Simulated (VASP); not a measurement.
# H14CO8 in VASP: a series of runs

Runs on H14CO8. Level: PBE. Tasks: single point.

Everything below comes from runs of VASP 6.6.1. Logs are shortened: lines on timing, memory, paths and dates and some standing lists are left out, and cuts for length are marked.

### 1 The cell of the first run

The cell holds a disordered packing, 23 atoms: a = 6.442 Å, b = 6.442 Å, c = 6.442 Å, α = 90.00°, β = 90.00°, γ = 90.00°.

### 2 Single point, PBE

Contents of INCAR:

```
SYSTEM = H14CO8
  PREC = Accurate
  ENCUT = 520
  EDIFF = 1E-6
  ISMEAR = -1
  SIGMA = 0.02
  LREAL = .False.
  LASPH = .True.
  NELM = 120
  ALGO = Normal
  ISIF = 2
  LWAVE = .False.
  LCHARG = .False.
  GGA = PE
  NBANDS = 50
  GGA_COMPAT = .False.
```

Contents of KPOINTS:

```
regular mesh
0
Gamma
  1 1 1
  0 0 0
```

Contents of POSCAR:

```
H14CO8
1.0
    6.4416880000      0.0000000000      0.0000000000
    0.0000000000      6.4416880000      0.0000000000
    0.0000000000      0.0000000000      6.4416880000
O H C
8 14 1
Direct
    0.7883803127      0.7861448738      0.7886286948
    0.6673561340      0.3014272036      0.8880902024
    0.2007082616      0.4688677874      0.6068750924
    0.3991034648      0.5999203935     -0.0093609004
    0.8112314660     -0.0425354348      0.1669748675
    0.1403824588      0.7111490032      0.3035850231
    0.2839628371      0.1059970616      0.3309381019
    0.5533797973      0.0777125499      0.5749579924
    0.6878166096      0.7418397165      0.6812034361
    0.7861138261      0.6680857564      0.8917072668
    0.5946112261      0.2254378045      0.7661501147
    0.7155733094      0.2204546386      1.0023770167
    0.2603975852      0.5398895445      0.7184762752
    0.0621420969      0.5006762203      0.6463057509
    0.4923864676      0.7250118292     -0.0105872871
    0.5030358502      0.4755275325     -0.0165018858
    0.8786206348     -0.1846410444      0.2129566039
    0.7802147512      0.0202586651      0.3049511246
    0.2378724334      0.7019122938      0.1862089564
    0.1838803742      0.6061920416      0.4118796191
    0.2387262469     -0.0505302337      0.3523455343
    0.5084692087      0.3205681492      0.4008576634
    0.4532507628      0.1598338821      0.4393879368
```

Potentials or basis: VASP PAW PBE potentials, release 64 (O, H, C).

On the command line:

```bash
$ cat potpaw_PBE.64/O/POTCAR potpaw_PBE.64/H/POTCAR potpaw_PBE.64/C/POTCAR > POTCAR
$ mpirun -np 1 vasp_gam > vasp.out
```

OUTCAR:

```text
SYSTEM = H14CO8
   PREC = Accurate
   ENCUT = 520
   EDIFF = 1E-6
   ISMEAR = -1
   LREAL = .False.
   LASPH = .True.
   NELM = 120
   ISIF = 2
   GGA = PE

 ion  position               nearest neighbor table
   1  0.788  0.786  0.789-   9 0.99  10 1.01
   2  0.667  0.301  0.888-  12 0.95  11 1.04
   3  0.201  0.469  0.607-  13 0.93  14 0.95
   4  0.399  0.600  0.991-  15 1.01  16 1.05
   5  0.811  0.957  0.167-  18 1.00  17 1.06
   6  0.140  0.711  0.304-  19 0.98  20 1.01
   7  0.284  0.106  0.331-  21 1.06  23 1.34
   8  0.553  0.078  0.575-  23 1.21
   9  0.688  0.742  0.681-   1 0.99
  10  0.786  0.668  0.892-   1 1.01
  11  0.595  0.225  0.766-   2 1.04
  12  0.716  0.220  0.002-   2 0.95
  13  0.260  0.540  0.718-   3 0.93
  14  0.062  0.501  0.646-   3 0.95
  15  0.492  0.725  0.989-   4 1.01
  16  0.503  0.476  0.983-   4 1.05
  17  0.879  0.815  0.213-   5 1.06
  18  0.780  0.020  0.305-   5 1.00
  19  0.238  0.702  0.186-   6 0.98
  20  0.184  0.606  0.412-   6 1.01
  21  0.239  0.949  0.352-   7 1.06
  22  0.508  0.321  0.401-  23 1.12
  23  0.453  0.160  0.439-  22 1.12   8 1.21   7 1.34

  LATTYP: Found a simple cubic cell.
 ALAT       =     6.4416880000

  Lattice vectors:

 A1 = (   6.4416880000,   0.0000000000,   0.0000000000)
 A2 = (   0.0000000000,   6.4416880000,   0.0000000000)
 A3 = (   0.0000000000,   0.0000000000,   6.4416880000)

Analysis of symmetry for initial positions (statically):
=====================================================================
 Subroutine PRICEL returns:
 Original cell was already a primitive cell.

 Routine SETGRP: Setting up the symmetry group for a
 simple cubic supercell.

 Subroutine GETGRP returns: Found  1 space group operations
 (whereof  1 operations were pure point group operations)
 out of a pool of 48 trial point group operations.

The static configuration has the point symmetry C_1 .

Analysis of symmetry for dynamics (positions and initial velocities):
=====================================================================
 Subroutine PRICEL returns:
 Original cell was already a primitive cell.

 Routine SETGRP: Setting up the symmetry group for a
 simple cubic supercell.

 Subroutine GETGRP returns: Found  1 space group operations
 (whereof  1 operations were pure point group operations)
 out of a pool of 48 trial point group operations.

The dynamic configuration has the point symmetry C_1 .

 Subroutine INISYM returns: Found  1 space group operations
 (whereof  1 operations are pure point group operations),
 and found     1 'primitive' translations

----------------------------------------------------------------------------------------

                                     Primitive cell

  volume of cell :     267.3001

  direct lattice vectors                    reciprocal lattice vectors
     6.441688000  0.000000000  0.000000000     0.155238813  0.000000000  0.000000000
     0.000000000  6.441688000  0.000000000     0.000000000  0.155238813  0.000000000
     0.000000000  0.000000000  6.441688000     0.000000000  0.000000000  0.155238813

  length of vectors
     6.441688000  6.441688000  6.441688000     0.155238813  0.155238813  0.155238813

  position of ions in fractional coordinates (direct lattice)
     0.788380313  0.786144874  0.788628695
     0.667356134  0.301427204  0.888090202
     0.200708262  0.468867787  0.606875092
     0.399103465  0.599920393  0.990639100
     0.811231466  0.957464565  0.166974868
     0.140382459  0.711149003  0.303585023
[... 15 lines left out ...]
     0.508469209  0.320568149  0.400857663
     0.453250763  0.159833882  0.439387937

  ion indices of the primitive-cell ions
   primitive index   ion index
                 1           1
                 2           2
                 3           3
                 4           4
                 5           5
                 6           6
[... 15 lines left out ...]
                22          22
                23          23

----------------------------------------------------------------------------------------

 KPOINTS: regular mesh

Automatic generation of k-mesh.
 Grid dimensions read from file:
 generate k-points for:    1    1    1

 Generating k-lattice:

  Cartesian coordinates                     Fractional coordinates (reciprocal lattice)
     0.155238813  0.000000000  0.000000000     1.000000000  0.000000000  0.000000000
     0.000000000  0.155238813  0.000000000     0.000000000  1.000000000  0.000000000
     0.000000000  0.000000000  0.155238813     0.000000000  0.000000000  1.000000000

  Length of vectors
     0.155238813  0.155238813  0.155238813

  Shift w.r.t. Gamma in fractional coordinates (k-lattice)
     0.000000000  0.000000000  0.000000000

 Subroutine IBZKPT returns following result:
 ===========================================

 Found      1 irreducible k-points:

 Following reciprocal coordinates:
            Coordinates               Weight
  0.000000  0.000000  0.000000      1.000000
   k-points           NKPTS =      1   k-points in BZ     NKDIM =      1   number of bands    NBANDS=     50
   number of dos      NEDOS =    301   number of ions     NIONS =     23
   total plane-waves  NPLWV = 110592
   dimension x,y,z NGX =    48 NGY =   48 NGZ =   48
   dimension x,y,z NGXF=    96 NGYF=   96 NGZF=   96
   ions per type =               8  14   1
   NGX,Y,Z   is equivalent  to a cutoff of  12.39, 12.39, 12.39 a.u.
   NGXF,Y,Z  is equivalent  to a cutoff of  24.78, 24.78, 24.78 a.u.
 SYSTEM =  H14CO8
   PREC   = accura    normal or accurate (medium, high low for compatibility)
   ISTART =      0    job   : 0-new  1-cont  2-samecut
   ICHARG =      2    charge: 1-file 2-atom 10-const
   ISPIN  =      1    spin polarized calculation?
   LNONCOLLINEAR =      F non collinear calculations
   LSORBIT =      F    spin-orbit coupling
   LASPH  =      T    aspherical Exc in radial PAW
   ENCUT  =  520.0 eV  38.22 Ry    6.18 a.u.  11.98 11.98 11.98*2*pi/ulx,y,z
   NELM   =    120;   NELMIN=  2; NELMDL= -5     # of ELM steps
   EDIFF  = 0.1E-05   stopping-criterion for ELM
   LREAL  =      F    real-space projection
   EDIFFG = 0.1E-04   stopping-criterion for IOM
   NSW    =      0    number of steps for IOM
   IBRION =     -1    ionic relax: 0-MD 1-quasi-New 2-CG
   NFREE  =      0    steps in history (QN), initial steepest desc. (CG)
   ISIF   =      2    stress and relaxation
   ISYM   =      2    0-nonsym 1-usesym 2-fastsym
   POTIM  = 0.5000    time-step for ionic-motion
   TEBEG  =    0.0;   TEEND  =   0.0 temperature during run
   PSTRESS=    0.0 pullay stress
   NELECT =      66.0000    total number of electrons
   NUPDOWN=      -1.0000    fix difference up-down
   EMIN   =  10.00;   EMAX   =-10.00  energy-range for DOS
   EFERMI =   0.00;   METHOD = LEGACY
   ISMEAR =    -1;   SIGMA  =   0.02  broadening in eV -4-tet -1-fermi 0-gaus
   EFERMI_NEDOS =   21; number of points for ismear=-14 and -15
   IALGO  =     38    algorithm
   IMIX   =      4    mixing-type and parameters
     AMIX     =   0.40;   BMIX     =  1.00
     AMIX_MAG =   1.60;   BMIX_MAG =  1.00
  volume/ion in A,a.u.               =      11.62        78.43
  Fermi-wavevector in a.u.,A,eV,Ry     =   1.027046  1.940835 14.351738  1.054823
  Thomas-Fermi vector in A             =   2.160970
   LORBIT       =      0    0 simple, 1 ext, 2 COOP (PROOUT), +10 PAW based schemes
   GGA     = PE    functional components
   LHFCALC =     F    Hartree Fock is set to
   AEXX    =    0.0000 exact exchange contribution
   IVDW    =     0    specifies the selected vdW correction
   LEPSILON=     F    determine dielectric tensor
   LRPA    =     F    only Hartree local field effects (RPA)
 non-spin polarized calculation
  energy-cutoff  :      520.00
  volume of cell :      267.30
 maximum number of plane-waves:      3562
 NGX is ok and might be reduce to    48

 number of electron      65.9999986 magnetization

 Free energy of the ion-electron system (eV)
  ---------------------------------------------------
  ext. energy  EPLUGINS =         0.00000000
  ---------------------------------------------------
  free energy    TOTEN  =      -116.44712815 eV

  energy without entropy =     -116.44712815  energy(sigma->0) =     -116.44712815

 E-fermi :  -3.1979     XC(G=0):  -6.4482

 val. band max:       -3.6934030273   @ k =   0.0000   0.0000   0.0000
 cond. band min:       0.9704153285   @ k =   0.0000   0.0000   0.0000
 fundamental gap:      4.6638183558
 Fermi energy:        -3.1979353665

 k-point     1 :       0.0000    0.0000    0.0000
  band No.  band energies     occupation
      1     -24.8856      2.00000
      2     -23.5404      2.00000
      3     -23.1104      2.00000
      4     -22.2092      2.00000
      5     -21.8707      2.00000
      6     -21.7875      2.00000
[... 37 lines left out ...]
     44       6.5708      0.00000
     45       6.9341      0.00000
 [bands above 45 left out]

------------------------ aborting loop because EDIFF is reached ----------------------------------------

  FORCE on cell =-STRESS in cart. coord.  units (eV):
  Direction    XX          YY          ZZ          XY          YZ          ZX
  --------------------------------------------------------------------------------------
  -------------------------------------------------------------------------------------
  Total       -0.2922535     -2.8824386      2.6477621     -1.4964605     -0.8775174     -0.5554069
  in kB       -1.7517466    -17.2771297     15.8704955     -8.9696766     -5.2597763     -3.3290691
  external PRESSURE =      -1.0527936 kB  Pullay stress =       0.0000000 kB

 VOLUME and BASIS-vectors are now :
 -----------------------------------------------------------------------------
  energy-cutoff  :      520.00
  volume of cell :      267.30
      direct lattice vectors                 reciprocal lattice vectors
     6.441688000  0.000000000  0.000000000     0.155238813  0.000000000  0.000000000
     0.000000000  6.441688000  0.000000000     0.000000000  0.155238813  0.000000000
     0.000000000  0.000000000  6.441688000     0.000000000  0.000000000  0.155238813

 POSITION                                       TOTAL-FORCE (eV/Angst)
 -----------------------------------------------------------------------------------
      5.07850      5.06410      5.08010        -0.283490     -1.699247      0.207192
      4.29890      1.94170      5.72080        -1.154351      1.678853     -1.234291
      1.29290      3.02030      3.90930        -0.324656     -1.102292     -1.340719
      2.57090      3.86450      6.38139         1.396494      0.420588     -0.024941
      5.22570      6.16769      1.07560         0.256176     -1.511808      1.882946
      0.90430      4.58100      1.95560        -0.031997      0.987351      0.062280
[... 15 lines left out ...]
      3.27540      2.06500      2.58220        -0.636123     -0.169466     -0.566824
      2.91970      1.02960      2.83040        -1.552878      2.515642     -1.986151
 -----------------------------------------------------------------------------------
    total drift:                                0.001546      0.000580      0.002273

  FREE ENERGIE OF THE ION-ELECTRON SYSTEM (eV)
  ---------------------------------------------------
  free  energy   TOTEN  =      -116.4471281461 eV

  energy  without entropy=     -116.4471281461  energy(sigma->0) =     -116.44712815
```

Wall time 36 s (1 thread of Intel Xeon 8481C, shared host); peak memory 0.3 GiB.

Results:

* Free energy: -116.4471 eV
* Pressure: -0.1 GPa
* Largest force: 3.562 eV/Å

Forces on the atoms (eV/Å):
```
O   -0.283 -1.699  0.207
O   -1.154  1.679 -1.234
O   -0.325 -1.102 -1.341
O    1.396  0.421 -0.025
O    0.256 -1.512  1.883
O   -0.032  0.987  0.062
O    1.292 -1.207  0.930
O    0.134 -2.299  1.075
H    0.464  0.284  0.542
H    0.113  0.980 -1.168
H    1.344 -0.104  1.699
H    0.281 -1.507  0.076
H    2.134  1.188  2.253
H   -1.958 -0.257  0.003
H   -0.593 -0.834 -0.172
H   -0.688  0.655 -0.298
H   -0.458  2.351 -0.671
H    0.351 -0.503 -0.725
H   -0.057 -0.828 -0.248
H    0.012  0.195 -0.241
H   -0.042  0.765 -0.053
H   -0.636 -0.169 -0.567
C   -1.553  2.516 -1.986
```

Caveat: the k points lie up to 0.98 Å⁻¹ apart, too coarse for converged energies, forces and pressures.

[end of part 1 of 2]
